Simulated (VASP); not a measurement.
Input of a VASP 6.6.1 run:

Contents of POSCAR:

```
CoO
1.0
    1.6022198417      0.9250420569      2.5664708903
   -1.6022198417      0.9250420569      2.5664708903
    0.0000000000     -1.8500841138      2.5664708903
Co O
1 1
Direct
    0.9989783200      0.9989783200      0.9989783200
    0.7510210300      0.7510210300      0.7510210300
```

Contents of INCAR.step1:

```
SYSTEM = CoO
  PREC = Accurate
  ENCUT = 520
  EDIFF = 1E-6
  ISMEAR = 1
  SIGMA = 0.1
  LREAL = .FALSE.
  LASPH = .TRUE.
  NELM = 200
  ALGO = Normal
  ISIF = 2
  LWAVE = .FALSE.
  LCHARG = .TRUE.
  ISPIN = 2
  MAGMOM = 2 0
  LMAXMIX = 4
  LDAU = .TRUE.
  LDAUTYPE = 2
  LDAUL = 2 -1
  LDAUU = 5 0
  LDAUJ = 0 0
  LDAUPRINT = 1
  GGA = RE
  IVDW = 12
  NBANDS = 22
  GGA_COMPAT = .FALSE.
  NEDOS = 2001
  LORBIT = 11
```

File KPOINTS.step1:

```
Automatic mesh
0
G
  10 10 10
  0 0 0
```

The input INCAR.step2:

```
SYSTEM = CoO
  PREC = Accurate
  ENCUT = 520
  EDIFF = 1E-6
  ISMEAR = -5
  SIGMA = 0.1
  LREAL = .FALSE.
  LASPH = .TRUE.
  NELM = 200
  ALGO = Normal
  ISIF = 2
  LWAVE = .FALSE.
  LCHARG = .FALSE.
  ISPIN = 2
  MAGMOM = 2 0
  LORBIT = 10
  LMAXMIX = 4
  LDAU = .TRUE.
  LDAUTYPE = 2
  LDAUL = 2 -1
  LDAUU = 5 0
  LDAUJ = 0 0
  LDAUPRINT = 1
  GGA = RE
  IVDW = 12
  NBANDS = 22
  NEDOS = 2001
  ICHARG = 11
  GGA_COMPAT = .FALSE.
```

Contents of KPOINTS.step2:

```
Automatic mesh
0
G
  15 15 15
  0 0 0
```

Potentials or basis: VASP PAW PBE potentials, release 64 (Co_sv, O).

Command:

```sh
$ cat potpaw_PBE.64/Co_sv/POTCAR potpaw_PBE.64/O/POTCAR > POTCAR
$ cp INCAR.step1 INCAR
$ cp KPOINTS.step1 KPOINTS
$ mpirun -np 1 vasp_std > vasp.out
$ cp INCAR.step2 INCAR
$ cp KPOINTS.step2 KPOINTS
$ mpirun -np 1 vasp_std > vasp.out
```

(1) Estimate the dispersion energy per atom.

(2) What does it give for the site moments?

(3) Estimate the net moment.

Results:

(1) -0.429 eV.

(2) Co +2.66; O +0.16 μB.

(3) 3.00 μB per cell.

Caveat: three body term missing; a cell with one magnetic atom can't hold antiferromagnetic order, which such compounds often take.

Cost: the VASP run behind this (2 atoms in its input) took 1.7 min of wall time on one MPI rank of Intel Xeon 6975P-C (Granite Rapids). The host was shared with other jobs.
